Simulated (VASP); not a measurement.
CoPtO2: single point with PBE

The system is CoPtO2.

```
Co Pt O
1.0
     1.25396    0.72397    5.27361
    -1.25396    0.72397    5.27361
     0.00000   -1.44795    5.27361
Co Pt O
1 1 2
Direct
  0.50000 0.50000 0.50000
  0.00000 0.00000 0.00000
  0.88776 0.88776 0.88776
  0.11224 0.11224 0.11224
```

```yaml
Program: VASP 6.6.1
Task: single point
Functional: PBE
Potentials_or_basis: VASP PAW PBE potentials, release 64 (Co, Pt, O)
Cutoff: 600 eV
k_mesh: 12 × 12 × 12
Occupations: fermi-dirac, width 0.05 eV
Spin: collinear spin, ferromagnetic start
Starting_moments: "[2.0, 0.6, 0.0, 0.0] μB"
Dipole_correction: no
Further_INCAR_settings: ALGO = Normal; EDIFF = 1e-06; NBANDS = 28
```

```
Pressure      : 232.2 GPa
Largest force : 0.835 eV/Å
Net moment    : 0.00 μB per cell
```

Forces on the atoms (eV/Å):
```
Co   0.000  0.000  0.000
Pt   0.000  0.000  0.000
O    0.000  0.000  0.835
O    0.000  0.000 -0.835
```

Stress tensor (GPa, compression positive):
```
210.20   0.00   0.00
  0.00 210.20   0.00
  0.00   0.00 276.07
```

Levels at points of the mesh, in eV from the Fermi level:
Spin up:
```
           k point  band 14  band 15  band 16  band 17  band 18  band 19
(0.00, 0.00, 0.00)    -2.94    -2.94    -2.86     2.60     2.60     4.69
(0.50, 0.00, 0.00)    -2.00    -0.01     1.38     1.55     2.29     2.33
(0.50, 0.50, 0.00)    -2.01    -0.01     0.96     1.73     2.41     3.54
(0.50, 0.50, 0.50)    -1.72    -1.32    -1.32     1.70     1.70     4.35
```
Spin down:
```
           k point  band 14  band 15  band 16  band 17  band 18  band 19
(0.00, 0.00, 0.00)    -2.94    -2.94    -2.86     2.60     2.60     4.69
(0.50, 0.00, 0.00)    -2.00    -0.01     1.38     1.55     2.29     2.33
(0.50, 0.50, 0.00)    -2.01    -0.01     0.96     1.73     2.41     3.54
(0.50, 0.50, 0.50)    -1.72    -1.32    -1.32     1.70     1.70     4.35
```

Run time: 35 min on 1 thread of Oxide Virtual Turin-like Processor, on a shared host, peak memory 0.56 GiB.

Caveat: the stress differs along the axes, from 210 to 276 GPa; the moments typed at the start vanished in this run; spin-orbit coupling is left out, which moves the levels of the heavy elements; semilocal functionals often make such compounds metallic where correlation or magnetic order opens a gap, which also shifts bond lengths. With open d or f shells a metallic result of PBE can be an artefact of self-interaction; +U or a hybrid may open a gap.
